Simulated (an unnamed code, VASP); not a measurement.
Two plane-wave programs on MnH4

```xyz
10
Lattice="4.0454 0.0000 0.0000 0.0000 4.0454 0.0000 0.0000 0.0000 4.0454" Properties=species:S:1:pos:R:3 pbc="T T T"
Mn    0.0000    0.0000    0.0000
Mn    2.0227    2.0227    2.0227
H     2.9961    2.9961    2.9961
H     1.0493    1.0493    2.9961
H     1.0493    2.9961    1.0493
H     2.9961    1.0493    1.0493
H     2.9961    2.9961    1.0493
H     1.0493    1.0493    1.0493
H     2.9961    1.0493    2.9961
H     1.0493    2.9961    2.9961
```

Alike in both runs: functional PBE; k mesh 3 × 3 × 3; occupations gaussian, width 0.15 eV; collinear spin.

The unnamed code relaxed the structure, and its values are those at the end. VASP's run is a single point on that final structure, the one shown.

```csv
,VASP,unnamed code
version,VASP 6.6.1,unnamed code
potentials or method,"VASP PAW PBE potentials, release 64 (Mn_pv, H)","scalar-relativistic, plane waves, PAW"
plane-wave cutoff (eV),500,420
valence electrons in the cell,34,38
```

|  | VASP | unnamed code | unnamed code less VASP |
| --- | --- | --- | --- |
| gap on the k mesh at the Fermi level (eV) | none | none | - |
| pressure (GPa) | -0.6 | -0.3 | +0.34 |
| rms of the force components (eV/Å) | 0.032 | 0.033 | +0.0009 |
| net moment per atom (μB) | 0.66 | 0.66 | 0.000 |
| size of the moment on the site where the two differ most (μB) | 2.84 | 2.19 | -0.648 |

Site moments also hang on the region over which each program counts them. A gap of «none» marks a metal or a gap that the smearing closes. VASP's potentials hold 34 valence electrons a cell and the unnamed code's 38, so a difference there can come from the potentials and not from the codes.

The k mesh is coarse, so the values compare programs but aren't converged.

Time and hardware:

|  | unnamed code | VASP |
| --- | --- | --- |
| wall time | 9.9 s | not given |
| run on | 1 thread | 1 core |
| processor | Intel Xeon Platinum 8488C (Sapphire Rapids) | Intel Xeon 8259CL |
| launch command | `dft run input.yaml --threads 1 --pin off --max-ram 2560MiB --backend cpu --events-out ev --progress --plain --runs-dir out` | `mpirun -np 1 vasp_std > vasp.out` |

Each run was timed once on a shared host, so it is rough. The unnamed code's time covers its whole relaxation, of 6 steps. The unnamed code was a development build. These times show the scale of the cost.
